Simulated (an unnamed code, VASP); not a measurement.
**Ga7SiAs8: VASP beside the unnamed code**

```
Si Ga As
1.0
     0.00000    5.60338   -5.60338
     5.60338    5.60338    0.00000
     5.60338    0.00000   -5.60338
Si Ga As
1 7 8
Cartesian
  2.8148 2.7925 -5.6037
  5.6123 5.5984 -5.5805
  2.7884 -0.0062 -2.8030
  5.6134 2.8195 -2.8035
  0.0088 2.7722 -2.8035
  2.8330 5.5958 -2.8013
  0.0131 -0.0088 -0.0255
  2.8116 2.7942 -0.0006
  1.4136 1.3980 -1.4004
  4.2097 4.1929 -1.3991
  1.4259 4.1801 -4.2177
  4.2080 6.9996 -4.2047
  4.2021 1.4051 -4.2174
  7.0170 4.1941 -4.2074
  4.1998 4.1831 -6.9914
  7.0270 7.0117 -6.9911
```

Alike in both runs: functional LDA; k mesh 3 × 3 × 3; occupations gaussian, width 0.02 eV; collinear spin.

The unnamed code relaxed the structure, and its values are those at the end. VASP's run is a single point on that final structure, the one shown.

|  | VASP | unnamed code |
| --- | --- | --- |
| version | VASP 6.6.1 | unnamed code |
| potentials or method | VASP PAW LDA potentials, release 64 (Si, Ga_d, As) | scalar-relativistic, plane waves, PAW |
| plane-wave cutoff (eV) | 520 | 420 |
| valence electrons in the cell | 135 | 215 |

```tsv
	VASP	unnamed code	unnamed code less VASP
gap on the k mesh at the Fermi level (eV)	none	none	-
rms of the force components (eV/Å)	0.005	0.005	+0.0001
net moment per atom (μB)	0.00	0.00	0.000
```

LDA's correlation is that of Perdew and Zunger in VASP and of Perdew and Wang (1992) in the unnamed code. A gap of «none» marks a metal or a gap that the smearing closes. VASP's potentials hold 135 valence electrons a cell and the unnamed code's 215, so a difference there can come from the potentials and not from the codes. The unnamed code's warnings: filled band counts differ across k points, seeded moment not kept.

Time and hardware:

- unnamed code: 287 s of wall time on 4 threads of an Intel Xeon at 2.7 GHz, started by `dft run input.yaml --threads 4 --pin off --max-ram 8192MiB --backend cpu --events-out ev --progress --plain --runs-dir out`.

Each run was timed once on a host shared with other jobs, which can slow it. The unnamed code's time covers its whole relaxation, of 4 steps. The unnamed code was a development build.
